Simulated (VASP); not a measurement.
# C (Imma) in VASP: further runs

Runs on C. Level: LDA. Tasks: single point.

Everything below comes from runs of VASP 6.6.1. Logs are shortened: lines on timing, memory, paths and dates and some standing lists are left out, and cuts for length are marked.

## Step 1: The cell of the first run

The structure is orthorhombic, space group Imma (No. 74). The conventional cell has a = 2.475 Å, b = 2.569 Å, c = 3.567 Å, α = 90.00°, β = 90.00°, γ = 90.00°. Within 2.0 Å of C (site symmetry mm2) lie 4 C at 1.53 to 1.56 Å.

## Step 2: Single point, LDA (strain +0.0375 x Voigt [0, 0, 0, 1, 0, 0])

INCAR reads:

```
ALGO = Normal ; EDIFF = 1E-6
ENCUT = 600 ; GGA_COMPAT = F
ISIF = 2 ; ISMEAR = 1
LASPH = T ; LCHARG = F
LREAL = F ; LWAVE = F
NBANDS = 11 ; NELM = 120
PREC = Accurate ; SIGMA = 0.4
```

KPOINTS reads:

```
k-points
0
Gamma
  12 12 12
```

POSCAR reads:

```
C
1.0
    0.0000000000      1.8168387500      1.8168387500
    1.7834000000      0.0334387500      1.7834000000
    1.7834000000      1.7834000000      0.0334387500
C
2
Direct
    0.5000000000      0.5000000000      0.5000000000
    0.7500000000      0.7500000000      0.7500000000
```

Potentials or basis: VASP PAW LDA potentials, release 64 (C).

Started as:

```bash
cat potpaw_LDA.64/C/POTCAR > POTCAR
mpirun -np 1 vasp_std > vasp.out
```

OUTCAR:

```text
EDIFF = 1E-6
   ENCUT = 600
   ISIF = 2
   ISMEAR = 1
   LASPH = T
   LREAL = F
   NELM = 120
   PREC = Accurate

 ion  position               nearest neighbor table
   1  0.500  0.500  0.500-   2 1.53   2 1.53   2 1.56   2 1.56
   2  0.750  0.750  0.750-   1 1.53   1 1.53   1 1.56   1 1.56

  LATTYP: Found a body centered orthorhombic cell.
 ALAT       =     2.4748189334
 B/A-ratio  =     1.0382165605
 C/A-ratio  =     1.4412367515

  Lattice vectors:

 A1 = (  -1.7834000000,   1.7834000000,   0.0334387500)
 A2 = (  -1.7834000000,  -1.7834000000,  -0.0334387500)
 A3 = (   1.7834000000,   0.0334387500,   1.7834000000)

Analysis of symmetry for initial positions (statically):
=====================================================================
 Subroutine PRICEL returns:
 Original cell was already a primitive cell.

 Routine SETGRP: Setting up the symmetry group for a
 body centered orthorhombic supercell.

 Subroutine GETGRP returns: Found  8 space group operations
 (whereof  4 operations were pure point group operations)
 out of a pool of  8 trial point group operations.

The static configuration has the point symmetry C_2v.
 The point group associated with its full space group is D_2h.

Analysis of symmetry for dynamics (positions and initial velocities):
=====================================================================
 Subroutine PRICEL returns:
 Original cell was already a primitive cell.

 Routine SETGRP: Setting up the symmetry group for a
 body centered orthorhombic supercell.

 Subroutine GETGRP returns: Found  8 space group operations
 (whereof  4 operations were pure point group operations)
 out of a pool of  8 trial point group operations.

The dynamic configuration has the point symmetry C_2v.
 The point group associated with its full space group is D_2h.

 Subroutine INISYM returns: Found  8 space group operations
 (whereof  4 operations are pure point group operations),
 and found     1 'primitive' translations

----------------------------------------------------------------------------------------

                                     Primitive cell

  volume of cell :      11.3403

  direct lattice vectors                    reciprocal lattice vectors
     0.000000000  1.816838750  1.816838750    -0.280363351  0.275203289  0.275203289
     1.783400000  0.033438750  1.783400000     0.280363351 -0.285720612  0.285720612
     1.783400000  1.783400000  0.033438750     0.280363351  0.285720612 -0.285720612

  length of vectors
     2.569398001  2.522330127  2.522330127     0.479663746  0.491809054  0.491809054

  position of ions in fractional coordinates (direct lattice)
     0.500000000  0.500000000  0.500000000
     0.750000000  0.750000000  0.750000000

  ion indices of the primitive-cell ions
   primitive index   ion index
                 1           1
                 2           2

----------------------------------------------------------------------------------------

 KPOINTS: k-points

Automatic generation of k-mesh.
 Grid dimensions read from file:
 generate k-points for:   12   12   12

 Generating k-lattice:

  Cartesian coordinates                     Fractional coordinates (reciprocal lattice)
    -0.023363613  0.022933607  0.022933607     0.083333333  0.000000000  0.000000000
     0.023363613 -0.023810051  0.023810051     0.000000000  0.083333333  0.000000000
     0.023363613  0.023810051 -0.023810051     0.000000000  0.000000000  0.083333333

  Length of vectors
     0.039971979  0.040984088  0.040984088

  Shift w.r.t. Gamma in fractional coordinates (k-lattice)
     0.000000000  0.000000000  0.000000000

 Subroutine IBZKPT returns following result:
 ===========================================

 Found    280 irreducible k-points:

 Following reciprocal coordinates:
            Coordinates               Weight
  0.000000  0.000000  0.000000      1.000000
  0.083333  0.000000  0.000000      4.000000
  0.166667  0.000000 -0.000000      4.000000
  0.250000  0.000000  0.000000      4.000000
  0.333333  0.000000 -0.000000      4.000000
  0.416667 -0.000000  0.000000      4.000000
[... 16 lines left out ...]
  0.250000  0.166667 -0.000000      8.000000
  0.333333  0.166667  0.000000      8.000000
 [... further k-points ...]
   k-points           NKPTS =    280   k-points in BZ     NKDIM =    280   number of bands    NBANDS=     11
   number of dos      NEDOS =    301   number of ions     NIONS =      2
   total plane-waves  NPLWV =   9600
   dimension x,y,z NGX =    24 NGY =   20 NGZ =   20
   dimension x,y,z NGXF=    48 NGYF=   40 NGZF=   40
   ions per type =               2
   NGX,Y,Z   is equivalent  to a cutoff of  15.53, 13.18, 13.18 a.u.
   NGXF,Y,Z  is equivalent  to a cutoff of  31.06, 26.36, 26.36 a.u.
 SYSTEM =  unknown system
   PREC   = accura    normal or accurate (medium, high low for compatibility)
   ISTART =      0    job   : 0-new  1-cont  2-samecut
   ICHARG =      2    charge: 1-file 2-atom 10-const
   ISPIN  =      1    spin polarized calculation?
   LNONCOLLINEAR =      F non collinear calculations
   LSORBIT =      F    spin-orbit coupling
   LASPH  =      T    aspherical Exc in radial PAW
   ENCUT  =  600.0 eV  44.10 Ry    6.64 a.u.   5.13  5.04  5.04*2*pi/ulx,y,z
   NELM   =    120;   NELMIN=  2; NELMDL= -5     # of ELM steps
   EDIFF  = 0.1E-05   stopping-criterion for ELM
   LREAL  =      F    real-space projection
   EDIFFG = 0.1E-04   stopping-criterion for IOM
   NSW    =      0    number of steps for IOM
   IBRION =     -1    ionic relax: 0-MD 1-quasi-New 2-CG
   NFREE  =      0    steps in history (QN), initial steepest desc. (CG)
   ISIF   =      2    stress and relaxation
   ISYM   =      2    0-nonsym 1-usesym 2-fastsym
   POTIM  = 0.5000    time-step for ionic-motion
   TEBEG  =    0.0;   TEEND  =   0.0 temperature during run
   PSTRESS=    0.0 pullay stress
   NELECT =       8.0000    total number of electrons
   NUPDOWN=      -1.0000    fix difference up-down
   EMIN   =  10.00;   EMAX   =-10.00  energy-range for DOS
   EFERMI =   0.00;   METHOD = LEGACY
   ISMEAR =     1;   SIGMA  =   0.40  broadening in eV -4-tet -1-fermi 0-gaus
   EFERMI_NEDOS =   21; number of points for ismear=-14 and -15
   IALGO  =     38    algorithm
   IMIX   =      4    mixing-type and parameters
     AMIX     =   0.40;   BMIX     =  1.00
     AMIX_MAG =   1.60;   BMIX_MAG =  1.00
  volume/ion in A,a.u.               =       5.67        38.26
  Fermi-wavevector in a.u.,A,eV,Ry     =   1.457349  2.753991 28.896962  2.123867
  Thomas-Fermi vector in A             =   2.574161
   LORBIT       =      0    0 simple, 1 ext, 2 COOP (PROOUT), +10 PAW based schemes
   GGA     = CA    functional components
   LHFCALC =     F    Hartree Fock is set to
   AEXX    =    0.0000 exact exchange contribution
   IVDW    =     0    specifies the selected vdW correction
   LEPSILON=     F    determine dielectric tensor
   LRPA    =     F    only Hartree local field effects (RPA)
 non-spin polarized calculation
 Methfessel and Paxton  Order N= 1 SIGMA  =   0.40
  energy-cutoff  :      600.00
  volume of cell :       11.34
 maximum number of plane-waves:       389
 NGX is ok and might be reduce to    24

 number of electron       7.9999999 magnetization

 Free energy of the ion-electron system (eV)
  ---------------------------------------------------
  ext. energy  EPLUGINS =         0.00000000
  ---------------------------------------------------
  free energy    TOTEN  =       -20.21355580 eV

  energy without entropy =      -20.21430462  energy(sigma->0) =      -20.21380541

 E-fermi :   9.8112     XC(G=0): -13.5006

 val. band max:        9.7390074165   @ k =   0.0000   0.0000   0.0000
 cond. band min:      13.6546407073   @ k =   0.0000   0.4167   0.4167
 fundamental gap:      3.9156332908
 Fermi energy:         9.8111928658

 k-point     1 :       0.0000    0.0000    0.0000
  band No.  band energies     occupation
      1     -11.6003      2.00000
      2       9.6994      1.45317
      3       9.7271      1.34734
      4       9.7390      1.30000
      5      14.7040     -0.00000
      6      15.1934     -0.00000
      7      15.8486     -0.00000
      8      23.3862      0.00000
      9      28.7589      0.00000
     10      36.3624      0.00000
     11      36.4026      0.00000

 k-point     2 :       0.0833    0.0000    0.0000
  band No.  band energies     occupation
      1     -11.4133      2.00000
      2       8.4001      2.00001
      3       9.4147      2.04840
      4       9.4495      2.02429
      5      15.3129     -0.00000
      6      15.8822     -0.00000
      7      16.2254     -0.00000
      8      23.4948      0.00000
      9      29.0434      0.00000
     10      34.0643      0.00000
     11      34.4409      0.00000

 k-point     3 :       0.1667    0.0000   -0.0000
  band No.  band energies     occupation
      1     -10.8546      2.00000
      2       5.8157      2.00000
      3       8.7715      2.00147
      4       8.7999      2.00204
      5      16.2343     -0.00000
      6      17.0620     -0.00000
      7      17.2207     -0.00000
      8      23.8159      0.00000
      9      29.6604      0.00000
     10      32.4579      0.00000
     11      32.9749      0.00000
[... 267 lines left out ...]
 k-point    23 :       0.2500    0.1667   -0.0000
  band No.  band energies     occupation
      1      -9.9090      2.00000
      2       5.0613      2.00000
      3       6.4445      2.00000
      4       7.0579      2.00000
      5      14.9928     -0.00000
      6      19.7120      0.00000
      7      19.9185      0.00000
      8      21.8082      0.00000
      9      29.6234      0.00000
     10      30.8151      0.00000
     11      37.1040      0.00000

 k-point    24 :       0.3333    0.1667    0.0000
  band No.  band energies     occupation
      1      -8.8850      2.00000
      2       2.5000      2.00000
      3       5.9689      2.00000
      4       6.3377      2.00000
      5      15.8131     -0.00000
      6      20.3948      0.00000
      7      20.7798      0.00000
      8      21.7386      0.00000
      9      30.3580      0.00000
     10      31.0010      0.00000
     11      36.7594      0.00000

 [... further k-points ...]

------------------------ aborting loop because EDIFF is reached ----------------------------------------

  FORCE on cell =-STRESS in cart. coord.  units (eV):
  Direction    XX          YY          ZZ          XY          YZ          ZX
  --------------------------------------------------------------------------------------
  -------------------------------------------------------------------------------------
  Total       -0.8623856     -0.8058802     -0.8058802      0.0000000     -1.4869346      0.0000000
  in kB     -121.8396105   -113.8564082   -113.8564082      0.0000000   -210.0771732      0.0000000
  external PRESSURE =    -116.5174756 kB  Pullay stress =       0.0000000 kB

 VOLUME and BASIS-vectors are now :
 -----------------------------------------------------------------------------
  energy-cutoff  :      600.00
  volume of cell :       11.34
      direct lattice vectors                 reciprocal lattice vectors
     0.000000000  1.816838750  1.816838750    -0.280363351  0.275203289  0.275203289
     1.783400000  0.033438750  1.783400000     0.280363351 -0.285720612  0.285720612
     1.783400000  1.783400000  0.033438750     0.280363351  0.285720612 -0.285720612

 POSITION                                       TOTAL-FORCE (eV/Angst)
 -----------------------------------------------------------------------------------
      1.78340      1.81684      1.81684         0.107016      0.000000      0.000000
      2.67510      2.72526      2.72526        -0.107016     -0.000000     -0.000000
 -----------------------------------------------------------------------------------
    total drift:                                0.000000      0.000000      0.000000

  FREE ENERGIE OF THE ION-ELECTRON SYSTEM (eV)
  ---------------------------------------------------
  free  energy   TOTEN  =       -20.2135558024 eV

  energy  without entropy=      -20.2143046198  energy(sigma->0) =      -20.21380541
```

Run time: 16 s. Hardware: 1 thread of Intel Xeon 8481C, shared host; peak memory 0.14 GiB.

What came out:

```yaml
Free_energy: -20.2136 eV
Pressure: -11.7 GPa
Largest_force: 0.107 eV/Å
Band_gap_on_the_k_mesh: 3.92 eV (least direct gap 4.96 eV)
```

Forces in eV/Å, atoms in the order of the input:
```
C    0.107  0.000  0.000
C   -0.107  0.000  0.000
```

Levels at points of the mesh, in eV from the valence-band top:
| k point | band 1 | band 2 | band 3 | band 4 | band 5 | band 6 | band 7 | band 8 |
| --- | --- | --- | --- | --- | --- | --- | --- | --- |
| (0.00, 0.00, 0.00) | -21.34 | -0.04 | -0.01 | 0.00 | 4.96 | 5.45 | 6.11 | 13.65 |
| (0.50, 0.00, 0.00) | -15.76 | -13.36 | -2.66 | -2.60 | 8.05 | 8.80 | 9.56 | 15.42 |
| (0.00, 0.50, 0.00) | -15.23 | -13.40 | -3.02 | -2.91 | 7.97 | 8.20 | 8.95 | 15.35 |
| (0.50, 0.50, 0.00) | -12.63 | -12.63 | -6.30 | -6.30 | 4.70 | 4.70 | 16.53 | 16.53 |
| (0.00, 0.50, 0.50) | -12.84 | -12.43 | -6.68 | -5.92 | 3.97 | 5.46 | 16.60 | 16.64 |

Caveat: the cell differs from its parent crystal (strain +0.0375 x Voigt [0, 0, 0, 1, 0, 0]); the cell stands under tension. A k mesh can miss the band edges.

## Step 3: Single point, LDA (strain +0.0125 x Voigt [0, 0, 0, 1, 0, 0])

INCAR reads:

```
PREC = Accurate
ENCUT = 600
EDIFF = 1E-6
ISMEAR = 1
SIGMA = 0.4
LREAL = False
LASPH = True
NELM = 120
ALGO = Normal
ISIF = 2
LWAVE = False
LCHARG = False
GGA = CA
NBANDS = 11
GGA_COMPAT = False
```

KPOINTS reads:

```
Automatic mesh
0
Gamma
  12 12 12
```

POSCAR reads:

```
C
1.0
    0.0000000000      1.7945462500      1.7945462500
    1.7834000000      0.0111462500      1.7834000000
    1.7834000000      1.7834000000      0.0111462500
C
2
Direct
    0.5000000000      0.5000000000      0.5000000000
    0.7500000000      0.7500000000      0.7500000000
```

Potentials or basis: VASP PAW LDA potentials, release 64 (C).

Started as:

```bash
cat potpaw_LDA.64/C/POTCAR > POTCAR
mpirun -np 1 vasp_std > vasp.out
```

It took 22 s on 1 thread of Intel Xeon (Emerald Rapids), shared host; peak memory 0.14 GiB.

Results (log left out):

* Free energy: -20.2381 eV
* Pressure: -12.3 GPa
* Largest force: 0.035 eV/Å
* Band gap on the k mesh: 4.11 eV (least direct gap 5.35 eV)

Forces on the atoms (eV/Å):
```
C    0.035  0.000  0.000
C   -0.035  0.000  0.000
```

Stress tensor (GPa, compression positive):
```
-12.37   0.00   0.00
  0.00 -12.28  -7.00
  0.00  -7.00 -12.28
```

Levels at points of the mesh, in eV from the valence-band top:
| k point | band 1 | band 2 | band 3 | band 4 | band 5 | band 6 | band 7 | band 8 |
| --- | --- | --- | --- | --- | --- | --- | --- | --- |
| (0.00, 0.00, 0.00) | -21.32 | -0.01 | 0.00 | 0.00 | 5.35 | 5.53 | 5.73 | 13.56 |
| (0.50, 0.00, 0.00) | -15.57 | -13.36 | -2.75 | -2.72 | 8.29 | 8.52 | 9.17 | 15.41 |
| (0.00, 0.50, 0.00) | -15.39 | -13.37 | -2.86 | -2.83 | 8.24 | 8.41 | 8.90 | 15.39 |
| (0.50, 0.50, 0.00) | -12.61 | -12.61 | -6.29 | -6.29 | 4.70 | 4.70 | 16.61 | 16.61 |
| (0.00, 0.50, 0.50) | -12.68 | -12.54 | -6.42 | -6.17 | 4.46 | 4.95 | 16.61 | 16.63 |

Caveat: the cell differs from its parent crystal (strain +0.0125 x Voigt [0, 0, 0, 1, 0, 0]); the cell stands under tension.

## Step 4: Single point, LDA (strain -0.0500 x Voigt [0, 0, 0, 1, 0, 0])

INCAR reads:

```
SYSTEM = C
ALGO = Normal
EDIFF = 1E-6
ENCUT = 600
GGA_COMPAT = .False.
ISIF = 2
ISMEAR = 1
LASPH = .True.
LCHARG = .False.
LREAL = .False.
LWAVE = .False.
NBANDS = 11
NELM = 120
PREC = Accurate
SIGMA = 0.4
```

KPOINTS reads:

```
k-points
0
Gamma
  12 12 12
  0 0 0
```

POSCAR reads:

```
C
1.0
    0.0000000000      1.7388150000      1.7388150000
    1.7834000000     -0.0445850000      1.7834000000
    1.7834000000      1.7834000000     -0.0445850000
C
2
Direct
    0.5000000000      0.5000000000      0.5000000000
    0.7500000000      0.7500000000      0.7500000000
```

Started as:

```bash
cat potpaw_LDA.64/C/POTCAR > POTCAR
mpirun -np 1 vasp_std > vasp.out
```

It took 26 s on 1 thread of Intel Xeon 8481C, shared host; peak memory 0.14 GiB.

Results (log left out):

- Free energy: -20.1920 eV
- Pressure: -11.1 GPa
- Largest force: 0.144 eV/Å
- Band gap on the k mesh: 3.73 eV (least direct gap 4.77 eV)

Forces on the atoms (eV/Å):
```
C   -0.144  0.000  0.000
C    0.144  0.000  0.000
```

Stress tensor (GPa, compression positive):
```
-12.02   0.00   0.00
  0.00 -10.60  28.04
  0.00  28.04 -10.60
```

Levels at points of the mesh, in eV from the valence-band top:
```csv
k point,band 1,band 2,band 3,band 4,band 5,band 6,band 7,band 8,band 9
"(0.00, 0.00, 0.00)",-21.35,-0.07,-0.02,0.00,4.77,5.39,6.30,13.72,19.03
"(0.50, 0.00, 0.00)",-15.15,-13.42,-3.10,-2.95,7.83,8.03,9.03,15.33,21.37
"(0.00, 0.50, 0.00)",-15.86,-13.37,-2.62,-2.54,7.91,8.94,9.77,15.41,21.28
"(0.50, 0.50, 0.00)",-12.64,-12.64,-6.30,-6.30,4.69,4.69,16.47,16.47,23.04
"(0.00, 0.50, 0.50)",-12.93,-12.37,-6.81,-5.79,3.73,5.72,16.60,16.64,22.39
```

Caveat: the cell differs from its parent crystal (strain -0.0500 x Voigt [0, 0, 0, 1, 0, 0]); the cell stands under tension. A k mesh can miss the band edges.

## Step 5: The runs side by side

```csv
cell,gap on the mesh (eV),pressure (GPa),largest force (eV/Å)
"a = 2.569, b = 2.522, c = 2.522 Å, angles 58.8, 59.4, 59.4°, 2 atoms",3.92,-11.7,0.11
"a = 2.538, b = 2.522, c = 2.522 Å, angles 59.6, 59.8, 59.8°, 2 atoms",4.11,-12.3,0.04
"a = 2.459, b = 2.523, c = 2.523 Å, angles 61.7, 60.8, 60.8°, 2 atoms",3.73,-11.1,0.14
```

Alike in all rows: task single point; level LDA; potentials or basis VASP PAW LDA potentials, release 64 (C); no spin polarisation; k mesh 12 × 12 × 12; cutoff (eV) 600; smearing methfessel-paxton 0.4 eV.

Caveats: the cell stands under tension.

Total energies depend on the potentials used, so only differences within one code and one set of settings carry meaning.
